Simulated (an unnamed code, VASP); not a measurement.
**One calculation of Na2CrCuC6N6, two programs**

INCAR

```
ALGO = Normal
EDIFF = 1E-6
ENCUT = 520
GGA = PE
ISIF = 2
ISMEAR = 0
ISPIN = 2
LASPH = T
LCHARG = F
LMAXMIX = 4
LORBIT = 11
LREAL = Auto
LWAVE = F
MAGMOM = 0 0 3 1 0 0 0 0 0 0 0 0 0 0 0 0
NBANDS = 64
NELM = 150
PREC = Accurate
SIGMA = 0.1
```

KPOINTS

```
k-points
0
Gamma
  4 4 4
```

Contents of POSCAR:

```
Na2CrCuC6N6
1.0
    0.0000000000      5.1155000000      5.1155000000
    5.1155000000      0.0000000000      5.1155000000
    5.1155000000      5.1155000000      0.0000000000
Na Cr Cu C N
2 1 1 6 6
Direct
    0.2500000000      0.2500000000      0.2500000000
    0.7500000000      0.7500000000      0.7500000000
    0.0000000000      0.0000000000      0.0000000000
    0.5000000000      0.5000000000      0.5000000000
    0.8105757000      0.1894243000      0.1894243000
    0.1894243000      0.8105757000      0.1894243000
    0.1894243000      0.1894243000      0.8105757000
    0.1894243000      0.8105757000      0.8105757000
    0.8105757000      0.1894243000      0.8105757000
    0.8105757000      0.8105757000      0.1894243000
    0.6962173800      0.3037826200      0.3037826200
    0.3037826200      0.6962173800      0.3037826200
    0.3037826200      0.3037826200      0.6962173800
    0.3037826200      0.6962173800      0.6962173800
    0.6962173800      0.3037826200      0.6962173800
    0.6962173800      0.6962173800      0.3037826200
```

Input for the unnamed code:

```yaml
crystal:
  lattice:
    - [0.0, 5.1155, 5.1155]
    - [5.1155, 0.0, 5.1155]
    - [5.1155, 5.1155, 0.0]
  atoms:
    - { symbol: Na, position: [0.25, 0.25, 0.25] }
    - { symbol: Na, position: [0.75, 0.75, 0.75] }
    - { symbol: Cr, position: [0.0, 0.0, 0.0], spin: 3.0 }
    - { symbol: Cu, position: [0.5, 0.5, 0.5], spin: 1.0 }
    - { symbol: C, position: [0.8105757, 0.1894243, 0.1894243] }
    - { symbol: C, position: [0.1894243, 0.8105757, 0.1894243] }
    - { symbol: C, position: [0.1894243, 0.1894243, 0.8105757] }
    - { symbol: C, position: [0.1894243, 0.8105757, 0.8105757] }
    - { symbol: C, position: [0.8105757, 0.1894243, 0.8105757] }
    - { symbol: C, position: [0.8105757, 0.8105757, 0.1894243] }
    - { symbol: "N", position: [0.69621738, 0.30378262, 0.30378262] }
    - { symbol: "N", position: [0.30378262, 0.69621738, 0.30378262] }
    - { symbol: "N", position: [0.30378262, 0.30378262, 0.69621738] }
    - { symbol: "N", position: [0.30378262, 0.69621738, 0.69621738] }
    - { symbol: "N", position: [0.69621738, 0.30378262, 0.69621738] }
    - { symbol: "N", position: [0.69621738, 0.69621738, 0.30378262] }
basis:
  ecutwfc: 420
kpoints:
  mp_grid: { grid: [4, 4, 4] }
hamiltonian:
  xc: pbe
scf:
  occupations: { method: gaussian, width: 0.1 }
  lower_state_search: "off"
output:
  forces: true
  stress: true
  eigenvalues: true
  populations: true
magnetization:
  spin_polarized: true
```

Alike in both runs: task single point; functional PBE; k mesh 4 × 4 × 4; occupations gaussian, width 0.1 eV; collinear spin.

|  | VASP | unnamed code |
| --- | --- | --- |
| version | VASP 6.6.1 | unnamed code |
| potentials or method | VASP PAW PBE potentials, release 64 (Na_pv, Cr_pv, Cu, C, N) | scalar-relativistic, plane waves, PAW |
| plane-wave cutoff (eV) | 520 | 420 |
| valence electrons in the cell | 91 | 105 |

The unnamed code gave:

| Property | Result |
| --- | --- |
| gap on the k mesh at the Fermi level (eV) | none |
| pressure (GPa) | 6.0 |
| rms of the force components (eV/Å) | 0.045 |
| net moment per atom (μB) | 0.19 |
| size of the moment on the site where the two differ most (μB) | 1.40 |

Estimate VASP's values.

gap on the k mesh at the Fermi level (eV): none; pressure (GPa): 6.4; rms of the force components (eV/Å): 0.162; net moment per atom (μB): 0.19; size of the moment on the site where the two differ most (μB): 1.78.

Site moments also hang on the region over which each program counts them. Atom by atom the forces differ by 0.188 eV/Å (rms over components). A gap of «none» marks a metal or a gap that the smearing closes. One of these differences is far larger than is usual between the two programs; its cause wasn't traced. With one functional, cell and mesh, what is left measures potentials, basis and numerics. VASP's potentials hold 91 valence electrons a cell and the unnamed code's 105, so a difference there can come from the potentials and not from the codes.

Noted on VASP's run: the standard files for N, O and F lose accuracy on very short bonds.

Time and hardware:

- unnamed code: 39 s of wall time on 1 thread of an Intel Xeon Platinum 8175M (Skylake/Cascade Lake), started by `dft run input.yaml --threads 1 --pin off --max-ram 2560MiB --backend cpu --events-out ev --progress --plain --runs-dir out`.

Each time is that of a single run on a host shared with other jobs, which can slow it. A run may also have computed things that aren't shown. The unnamed code was a development build. These times show the scale of the cost.
